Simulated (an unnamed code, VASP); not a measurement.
**One calculation of GaSb, two programs**

```
Ga Sb
1.0
     0.00000    3.33491    2.99328
     2.99328    0.00000    2.99328
     2.99328    3.33491    0.00000
Ga Sb
1 1
Direct
  0.00000 0.00000 0.00000
  0.75000 0.75000 0.75000
```

Change from the starting cell: strain +e along x and -e along y +0.0000, strain +e along z and -e/2 along x and y +0.0733.

Alike in both runs: task single point; functional PBE; k mesh 12 × 12 × 12; occupations gaussian, width 0.15 eV; no spin polarisation.

```csv
,VASP,unnamed code
version,VASP 6.6.1,unnamed code
potentials or method,"VASP PAW PBE potentials, release 64 (Ga_d, Sb)","scalar-relativistic, plane waves, PAW"
plane-wave cutoff (eV),500,420
valence electrons in the cell,18,28
```

VASP gave:

```
gap on the k mesh at the Fermi level (eV)                     : none
pressure (GPa)                                                : 0.2
traceless stress, the component that is largest in VASP (GPa) : -3.48
```

Task: Estimate the unnamed code's values.

Result: gap on the k mesh at the Fermi level (eV): none; pressure (GPa): 0.2; traceless stress, the component that is largest in VASP (GPa): -3.49.

A gap of «none» marks a metal or a gap that the smearing closes. With one functional, cell and mesh, what is left measures potentials, basis and numerics. VASP's potentials hold 18 valence electrons a cell and the unnamed code's 28, so a difference there can come from the potentials and not from the codes.

Neither program's run includes spin-orbit coupling.

Run times:

- unnamed code: 7.6 s of wall time on 1 thread of an Intel Xeon 6975P-C (Granite Rapids), started by `dft run input.yaml --threads 1 --pin off --max-ram 2048MiB --backend cpu --events-out ev --progress --plain --runs-dir out`.

Each run was timed once on a shared host, so it is rough. A run may also have computed things that aren't shown. The unnamed code was a development build.
